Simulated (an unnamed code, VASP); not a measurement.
# NiO2 in VASP and in the unnamed code

```
CELL_PARAMETERS angstrom
2.79878 0.00000 0.00000
-1.39939 2.42382 0.00000
0.00000 0.00000 4.61827
ATOMIC_POSITIONS crystal
Ni 0.00000 0.00000 0.50000
O 0.33333 0.66667 0.29396
O 0.66667 0.33333 0.70604
```

Alike in both runs: task single point; functional PBEsol; k mesh 11 × 11 × 6; occupations fermi-dirac, width 0.05 eV; collinear spin.

|  | VASP | unnamed code |
| --- | --- | --- |
| version | VASP 6.6.1 | unnamed code |
| potentials or method | VASP PAW PBE potentials, release 64 (Ni, O) | unnamed-code PAW |
| plane-wave cutoff (eV) | 520 | 420 |
| valence electrons in the cell | 22 | 30 |

```tsv
	VASP	unnamed code	unnamed code less VASP
gap on the k mesh at the Fermi level (eV)	0.86	0.89	+0.025
least direct gap on the mesh (eV)	1.12	1.15	+0.027
pressure (GPa)	-3.8	-4.6	-0.81
traceless stress, the component that is largest in VASP (GPa)	0.15	0.43	+0.289
rms of the force components (eV/Å)	0.192	0.224	+0.0315
net moment per atom (μB)	0.00	0.00	0.000
```

VASP's potentials were made for PBE, not for PBEsol. Atom by atom the forces differ by 0.032 eV/Å (rms over components). With one functional, cell and mesh, what is left measures potentials, basis and numerics. VASP's potentials hold 22 valence electrons a cell and the unnamed code's 30, so a difference there can come from the potentials and not from the codes.

Noted on the unnamed code's run: odd divisions of the mesh miss points on the zone boundary, where band edges often lie, so the gap on the mesh can be too wide.

Cost of the runs:

|  | VASP | unnamed code |
| --- | --- | --- |
| wall time | not given | 6.6 s |
| run on | 1 core | 1 thread |
| processor | Intel Xeon Platinum 8488C (Sapphire Rapids) | Intel Xeon at 2.3 GHz |
| launch command | `mpirun -np 1 vasp_std > vasp.out` | `dft run input.yaml --threads 1 --pin off --max-ram 3584MiB --backend cpu --events-out ev --progress --plain --runs-dir out` |

Each run was timed once on a host shared with other jobs, which can slow it. A run may also have computed things that aren't shown. The unnamed code was a development build.
